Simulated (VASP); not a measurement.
A run of VASP 6.6.1:

INCAR

```
PREC = Accurate
ENCUT = 500
EDIFF = 1E-6
ISMEAR = 0
SIGMA = 0.05
LREAL = False
LASPH = True
NELM = 200
ALGO = Normal
ISIF = 2
LWAVE = False
LCHARG = False
ISPIN = 2
MAGMOM = 7.26 0 0
LORBIT = 11
LMAXMIX = 6
GGA = PS
NBANDS = 30
GGA_COMPAT = False
```

KPOINTS

```
regular mesh
0
Gamma
  10 10 8
```

POSCAR

```
CmSiOs
1.0
    4.1092443577      0.0000000000      0.0000000000
   -2.0546221788      3.5587100041      0.0000000000
    0.0000000000      0.0000000000      3.9586388390
Cm Os Si
1 1 1
Direct
    0.0000000000      0.0000000000      0.0000000000
    0.6666666667      0.3333333333      0.5000000000
    0.3333333333      0.6666666667      0.5000000000
```

Potentials or basis: VASP PAW PBE potentials, release 64 (Cm, Os_sv_GW, Si).

Launch:

```console
$ cat potpaw_PBE.64/Cm/POTCAR potpaw_PBE.64/Os_sv_GW/POTCAR potpaw_PBE.64/Si/POTCAR > POTCAR
$ mpirun -np 1 vasp_std > vasp.out
```

Hardware: 1 thread of Intel(R) Xeon(R) 6975P-C (Granite Rapids), with other jobs on the host.

**Question.** How long does it take, and how much memory?

**Answer.** Wall time 7.1 min on 1 thread of Intel(R) Xeon(R) 6975P-C (Granite Rapids) (shared host), peak memory 0.36 GiB. Counts: scf iterations 59, k points 70.
